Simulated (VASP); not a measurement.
Wanted: the native input for a VASP 6.6.1 run.

* Task: single point
* Functional: PBE
* Potentials or basis: VASP PAW PBE potentials, release 64 (Pt_sv_GW)
* Cutoff: 570 eV
* k mesh: 17 × 17 × 17
* Occupations: fermi-dirac, width 0.05 eV
* Spin: no spin polarisation
* Dipole correction: no
* Further INCAR settings: ALGO = Normal; EDIFF = 1e-06; NBANDS = 25

The structure of Pt lies in POSCAR:

```
Pt
1.0
   -2.3269035162      2.3269035162      1.2493734650
    2.3269035162     -2.3269035162      1.2493734650
    2.3269035162      2.3269035162     -1.2493734650
Pt
2
Direct
   -0.3750000000     -0.1250000000     -0.2500000000
    0.3750000000      0.1250000000      0.2500000000
```

The input as run:

INCAR

```
PREC = Accurate
ENCUT = 570
EDIFF = 1E-6
ISMEAR = -1
SIGMA = 0.05
LREAL = F
LASPH = T
NELM = 120
ALGO = Normal
ISIF = 2
LWAVE = F
LCHARG = F
GGA = PE
NBANDS = 25
GGA_COMPAT = F
```

KPOINTS

```
Automatic mesh
0
Gamma
  17 17 17
```

Potentials or basis: VASP PAW PBE potentials, release 64 (Pt_sv_GW).

Run with:

```console
$ cat potpaw_PBE.64/Pt_sv_GW/POTCAR > POTCAR
$ mpirun -np 1 vasp_std > vasp.out
```

Results of the run:

```
Pressure               : 90.2 GPa
Band gap on the k mesh : zero (bands 18 and 19 overlap by 2.63 eV)
```

Caveat: the cell stands under pressure; spin-orbit coupling is left out, which moves the levels of the heavy elements.

It took 4 min on 1 thread of Intel(R) Xeon(R) Platinum 8259CL CPU @ 2.50GHz (Skylake/Cascade Lake), on a shared host, peak memory 0.37 GiB.
